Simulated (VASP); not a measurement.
# InAs (l) (Imm2) in VASP: notebook

The runs below take InAs (l) through single point, with LDA.

Program: VASP 6.6.1. These are calculated values, not measurements. Logs are shortened: lines on timing, memory, paths and dates and some standing lists are left out, and cuts for length are marked.

## 1. The cell of the first run

The structure is orthorhombic, space group Imm2 (No. 44). Conventional cell: a = 4.255 Å, b = 4.269 Å, c = 6.037 Å, α = 90.00°, β = 90.00°, γ = 90.00°. Within 3.4 Å of In (site symmetry mm2) lie 4 As at 2.61 Å. Within 3.4 Å of As (site symmetry mm2) lie 4 In at 2.61 Å.

## 2. Single point, LDA

Input file INCAR:

```
PREC = Accurate ; ENCUT = 520
EDIFF = 1E-6 ; ISMEAR = 0
SIGMA = 0.1 ; LREAL = F
LASPH = T ; NELM = 100
ALGO = Normal ; ISIF = 2
LWAVE = F ; LCHARG = F
GGA = CA ; NBANDS = 26
```

Input file KPOINTS:

```
Automatic mesh
0
Gamma
  10 8 10
```

Input file POSCAR:

```
InAs
1.0
    4.2690885202      0.0000000000      0.0000000000
    0.0000000000      6.0374028843      0.0000000000
    0.0000000000      0.0000000000      4.2552499044
In As
2 2
Direct
    0.0000000000     -0.0002786283      0.0000000000
    0.5000000000      0.4997213717      0.5000000000
    0.0000000000      0.2502786283      0.5000000000
    0.5000000000      0.7502786283      0.0000000000
```

Potentials or basis: VASP PAW LDA potentials, release 64 (In_d, As).

Started as:

```sh
$ cat potpaw_LDA.64/In_d/POTCAR potpaw_LDA.64/As/POTCAR > POTCAR
$ mpirun -np 1 vasp_std > vasp.out
```

OUTCAR:

```text
PREC = Accurate
   ENCUT = 520
   EDIFF = 1E-6
   ISMEAR = 0
   LREAL = F
   LASPH = T
   NELM = 100
   ISIF = 2
   GGA = CA

 ion  position               nearest neighbor table
   1  0.000  1.000  0.000-   3 2.61   3 2.61   4 2.61   4 2.61
   2  0.500  0.500  0.500-   4 2.61   4 2.61   3 2.61   3 2.61
   3  0.000  0.250  0.500-   1 2.61   1 2.61   2 2.61   2 2.61
   4  0.500  0.750  0.000-   2 2.61   2 2.61   1 2.61   1 2.61

  LATTYP: Found a simple orthorhombic cell.
 ALAT       =     4.2552499044
 B/A-ratio  =     1.0032521276
 C/A-ratio  =     1.4188127654

  Lattice vectors:

 A1 = (   0.0000000000,   0.0000000000,   4.2552499044)
 A2 = (   4.2690885202,   0.0000000000,   0.0000000000)
 A3 = (   0.0000000000,   6.0374028843,   0.0000000000)

Analysis of symmetry for initial positions (statically):
=====================================================================
 Subroutine PRICEL returns following result:

  LATTYP: Found a body centered orthorhombic cell.
 ALAT       =     4.2552499044
 B/A-ratio  =     1.0032521276
 C/A-ratio  =     1.4188127654

  Lattice vectors:

 A1 = (  -2.1345442601,  -3.0187014422,  -2.1276249522)
 A2 = (   2.1345442601,  -3.0187014422,   2.1276249522)
 A3 = (  -2.1345442601,   3.0187014422,   2.1276249522)

   2 primitive cells build up your supercell.

 Routine SETGRP: Setting up the symmetry group for a
 simple orthorhombic supercell.

 Subroutine GETGRP returns: Found  4 space group operations
 (whereof  4 operations were pure point group operations)
 out of a pool of  8 trial point group operations.

The static configuration has the point symmetry C_2v.

Analysis of symmetry for dynamics (positions and initial velocities):
=====================================================================
 Subroutine PRICEL returns following result:

  LATTYP: Found a body centered orthorhombic cell.
 ALAT       =     4.2552499044
 B/A-ratio  =     1.0032521276
 C/A-ratio  =     1.4188127654

  Lattice vectors:

 A1 = (  -2.1345442601,  -3.0187014422,  -2.1276249522)
 A2 = (   2.1345442601,  -3.0187014422,   2.1276249522)
 A3 = (  -2.1345442601,   3.0187014422,   2.1276249522)

   2 primitive cells build up your supercell.

 Routine SETGRP: Setting up the symmetry group for a
 simple orthorhombic supercell.

 Subroutine GETGRP returns: Found  4 space group operations
 (whereof  4 operations were pure point group operations)
 out of a pool of  8 trial point group operations.

The dynamic configuration has the point symmetry C_2v.

 Subroutine INISYM returns: Found  4 space group operations
 (whereof  4 operations are pure point group operations),
 and found     2 'primitive' translations

----------------------------------------------------------------------------------------

                                     Primitive cell

  volume of cell :      54.8378

  direct lattice vectors                    reciprocal lattice vectors
    -2.134544260 -3.018701442 -2.127624952    -0.234242039 -0.165634134  0.000000000
     2.134544260 -3.018701442  2.127624952     0.000000000 -0.165634134  0.235003824
    -2.134544260  3.018701442  2.127624952    -0.234242039  0.000000000  0.235003824

  length of vectors
     4.265633075  4.265633075  4.265633075     0.286886736  0.287509067  0.331807369

  position of ions in fractional coordinates (direct lattice)
     0.000278628  0.000278628  0.000000000
     0.749721372  0.249721372  0.500000000

  ion indices of the primitive-cell ions
   primitive index   ion index
                 1           1
                 2           4

----------------------------------------------------------------------------------------

 KPOINTS: Automatic mesh

Automatic generation of k-mesh.
 Grid dimensions read from file:
 generate k-points for:   10    8   10

 Generating k-lattice:

  Cartesian coordinates                     Fractional coordinates (reciprocal lattice)
     0.023424204  0.000000000  0.000000000     0.100000000  0.000000000  0.000000000
     0.000000000  0.020704267  0.000000000     0.000000000  0.125000000  0.000000000
     0.000000000  0.000000000  0.023500382     0.000000000  0.000000000  0.100000000

  Length of vectors
     0.023424204  0.020704267  0.023500382

  Shift w.r.t. Gamma in fractional coordinates (k-lattice)
     0.000000000  0.000000000  0.000000000

 Subroutine IBZKPT returns following result:
 ===========================================

 Found    180 irreducible k-points:

 Following reciprocal coordinates:
            Coordinates               Weight
  0.000000  0.000000  0.000000      1.000000
  0.100000  0.000000  0.000000      2.000000
  0.200000  0.000000  0.000000      2.000000
  0.300000  0.000000  0.000000      2.000000
  0.400000  0.000000  0.000000      2.000000
  0.500000  0.000000  0.000000      1.000000
[... 16 lines left out ...]
  0.400000  0.375000  0.000000      4.000000
  0.500000  0.375000  0.000000      2.000000
 [... further k-points ...]
   k-points           NKPTS =    180   k-points in BZ     NKDIM =    180   number of bands    NBANDS=     26
   number of dos      NEDOS =    301   number of ions     NIONS =      4
   total plane-waves  NPLWV =  49152
   dimension x,y,z NGX =    32 NGY =   48 NGZ =   32
   dimension x,y,z NGXF=    64 NGYF=   96 NGZF=   64
   ions per type =               2   2
   NGX,Y,Z   is equivalent  to a cutoff of  12.46, 13.22, 12.50 a.u.
   NGXF,Y,Z  is equivalent  to a cutoff of  24.92, 26.43, 25.00 a.u.
 SYSTEM =  unknown system
   PREC   = accura    normal or accurate (medium, high low for compatibility)
   ISTART =      0    job   : 0-new  1-cont  2-samecut
   ICHARG =      2    charge: 1-file 2-atom 10-const
   ISPIN  =      1    spin polarized calculation?
   LNONCOLLINEAR =      F non collinear calculations
   LSORBIT =      F    spin-orbit coupling
   LASPH  =      T    aspherical Exc in radial PAW
   ENCUT  =  520.0 eV  38.22 Ry    6.18 a.u.   7.94 11.23  7.91*2*pi/ulx,y,z
   NELM   =    100;   NELMIN=  2; NELMDL= -5     # of ELM steps
   EDIFF  = 0.1E-05   stopping-criterion for ELM
   LREAL  =      F    real-space projection
   EDIFFG = 0.1E-04   stopping-criterion for IOM
   NSW    =      0    number of steps for IOM
   IBRION =     -1    ionic relax: 0-MD 1-quasi-New 2-CG
   NFREE  =      0    steps in history (QN), initial steepest desc. (CG)
   ISIF   =      2    stress and relaxation
   ISYM   =      2    0-nonsym 1-usesym 2-fastsym
   POTIM  = 0.5000    time-step for ionic-motion
   TEBEG  =    0.0;   TEEND  =   0.0 temperature during run
   PSTRESS=    0.0 pullay stress
   NELECT =      36.0000    total number of electrons
   NUPDOWN=      -1.0000    fix difference up-down
   EMIN   =  10.00;   EMAX   =-10.00  energy-range for DOS
   EFERMI =   0.00;   METHOD = LEGACY
   ISMEAR =     0;   SIGMA  =   0.10  broadening in eV -4-tet -1-fermi 0-gaus
   EFERMI_NEDOS =   21; number of points for ismear=-14 and -15
   IALGO  =     38    algorithm
   IMIX   =      4    mixing-type and parameters
     AMIX     =   0.40;   BMIX     =  1.00
     AMIX_MAG =   1.60;   BMIX_MAG =  1.00
  volume/ion in A,a.u.               =      27.42       185.03
  Fermi-wavevector in a.u.,A,eV,Ry     =   1.129290  2.134049 17.351458  1.275296
  Thomas-Fermi vector in A             =   2.265983
   LORBIT       =      0    0 simple, 1 ext, 2 COOP (PROOUT), +10 PAW based schemes
   GGA     = CA    functional components
   LHFCALC =     F    Hartree Fock is set to
   AEXX    =    0.0000 exact exchange contribution
   IVDW    =     0    specifies the selected vdW correction
   LEPSILON=     F    determine dielectric tensor
   LRPA    =     F    only Hartree local field effects (RPA)
 non-spin polarized calculation
 Gauss-broadening in eV      SIGMA  =   0.10
  energy-cutoff  :      520.00
  volume of cell :      109.68
 maximum number of plane-waves:      2980
 NGX is ok and might be reduce to    32
   NGX = 15   NGY = 23   NGZ = 15

 number of electron      36.0000019 magnetization

 Free energy of the ion-electron system (eV)
  ---------------------------------------------------
  ext. energy  EPLUGINS =         0.00000000
  ---------------------------------------------------
  free energy    TOTEN  =       -18.05965171 eV

  energy without entropy =      -18.05936995  energy(sigma->0) =      -18.05951083

 E-fermi :   4.4802     XC(G=0):  -9.4468

 val. band max:        4.4332645095   @ k =   0.0000   0.0000   0.0000
 cond. band min:       5.1917671327   @ k =   0.0000   0.1250   0.0000
 fundamental gap:      0.7585026232
 Fermi energy:         4.4801925444

 k-point     1 :       0.0000    0.0000    0.0000
  band No.  band energies     occupation
      1     -10.1469      2.00000
      2      -9.9539      2.00000
      3      -9.9534      2.00000
      4      -9.9533      2.00000
      5      -9.8688      2.00000
      6      -9.8679      2.00000
[... 18 lines left out ...]
     25      11.7301      0.00000
     26      13.4751      0.00000

 k-point     2 :       0.1000    0.0000    0.0000
  band No.  band energies     occupation
      1     -10.1427      2.00000
      2      -9.9635      2.00000
      3      -9.9512      2.00000
      4      -9.9501      2.00000
      5      -9.8744      2.00000
      6      -9.8708      2.00000
[... 18 lines left out ...]
     25      12.1568      0.00000
     26      12.7983      0.00000

 k-point     3 :       0.2000    0.0000    0.0000
  band No.  band energies     occupation
      1     -10.1319      2.00000
      2      -9.9900      2.00000
      3      -9.9450      2.00000
      4      -9.9405      2.00000
      5      -9.8862      2.00000
      6      -9.8765      2.00000
[... 18 lines left out ...]
     25      11.9468      0.00000
     26      12.2409      0.00000

 k-point     4 :       0.3000    0.0000    0.0000
  band No.  band energies     occupation
      1     -10.1177      2.00000
      2     -10.0237      2.00000
      3      -9.9353      2.00000
      4      -9.9296      2.00000
      5      -9.8985      2.00000
      6      -9.8856      2.00000
[... 18 lines left out ...]
     25      11.3364      0.00000
     26      11.4450      0.00000

 k-point     5 :       0.4000    0.0000    0.0000
  band No.  band energies     occupation
      1     -10.1015      2.00000
      2     -10.0558      2.00000
      3      -9.9233      2.00000
      4      -9.9208      2.00000
      5      -9.9079      2.00000
      6      -9.8972      2.00000
[... 18 lines left out ...]
     25      10.5262      0.00000
     26      10.5380      0.00000

 k-point     6 :       0.5000    0.0000    0.0000
  band No.  band energies     occupation
      1     -10.0818      2.00000
      2     -10.0818      2.00000
      3      -9.9144      2.00000
      4      -9.9144      2.00000
      5      -9.9102      2.00000
      6      -9.9102      2.00000
[... 427 lines left out ...]
 k-point    21 :       0.2000    0.3750    0.0000
  band No.  band energies     occupation
      1     -10.0918      2.00000
      2     -10.0361      2.00000
      3      -9.9308      2.00000
      4      -9.9271      2.00000
      5      -9.9073      2.00000
      6      -9.9015      2.00000
[... 18 lines left out ...]
     25       9.8628      0.00000
     26      10.6777      0.00000

 k-point    22 :       0.3000    0.3750    0.0000
  band No.  band energies     occupation
      1     -10.0905      2.00000
      2     -10.0537      2.00000
      3      -9.9277      2.00000
      4      -9.9257      2.00000
      5      -9.9143      2.00000
      6      -9.9074      2.00000
[... 18 lines left out ...]
     25      10.3206      0.00000
     26      10.3863      0.00000

 k-point    23 :       0.4000    0.3750    0.0000
  band No.  band energies     occupation
      1     -10.0898      2.00000
      2     -10.0723      2.00000
      3      -9.9232      2.00000
      4      -9.9231      2.00000
      5      -9.9179      2.00000
      6      -9.9138      2.00000
[... 18 lines left out ...]
     25      10.9219      0.00000
     26      11.3047      0.00000

 k-point    24 :       0.5000    0.3750    0.0000
  band No.  band energies     occupation
      1     -10.0849      2.00000
      2     -10.0849      2.00000
      3      -9.9200      2.00000
      4      -9.9200      2.00000
      5      -9.9192      2.00000
      6      -9.9192      2.00000
[... 18 lines left out ...]
     25      11.2341      0.00000
     26      11.2341      0.00000

 [... further k-points ...]

------------------------ aborting loop because EDIFF is reached ----------------------------------------

  FORCE on cell =-STRESS in cart. coord.  units (eV):
  Direction    XX          YY          ZZ          XY          YZ          ZX
  --------------------------------------------------------------------------------------
  -------------------------------------------------------------------------------------
  Total       -0.0696189     -0.0324798      0.0982555      0.0000000      0.0000000      0.0000000
  in kB       -1.0170149     -0.4744759      1.4353482      0.0000000      0.0000000      0.0000000
  external PRESSURE =      -0.0187142 kB  Pullay stress =       0.0000000 kB

 VOLUME and BASIS-vectors are now :
 -----------------------------------------------------------------------------
  energy-cutoff  :      520.00
  volume of cell :      109.68
      direct lattice vectors                 reciprocal lattice vectors
     4.269088520  0.000000000  0.000000000     0.234242039  0.000000000  0.000000000
     0.000000000  6.037402884  0.000000000     0.000000000  0.165634134  0.000000000
     0.000000000  0.000000000  4.255249904     0.000000000  0.000000000  0.235003824

 POSITION                                       TOTAL-FORCE (eV/Angst)
 -----------------------------------------------------------------------------------
      0.00000      6.03572      0.00000         0.000000     -0.000275      0.000000
      2.13454      3.01702      2.12762        -0.000000     -0.000275      0.000000
      0.00000      1.51103      2.12762        -0.000000      0.000275     -0.000000
      2.13454      4.52973      0.00000        -0.000000      0.000275     -0.000000
 -----------------------------------------------------------------------------------
    total drift:                                0.000000     -0.000072     -0.000000

  FREE ENERGIE OF THE ION-ELECTRON SYSTEM (eV)
  ---------------------------------------------------
  free  energy   TOTEN  =       -18.0596517148 eV

  energy  without entropy=      -18.0593699500  energy(sigma->0) =      -18.05951083
```

Wall time 2.5 min (1 thread of Intel Xeon Platinum 8559C (Emerald Rapids), shared host); peak memory 0.51 GiB.

What came out:

```yaml
Free_energy: -18.0597 eV
Pressure: 0.0 GPa
```

Caveat: spin-orbit coupling is left out, which moves the levels of the heavy elements.

(Part 1 of 2 ends here.)
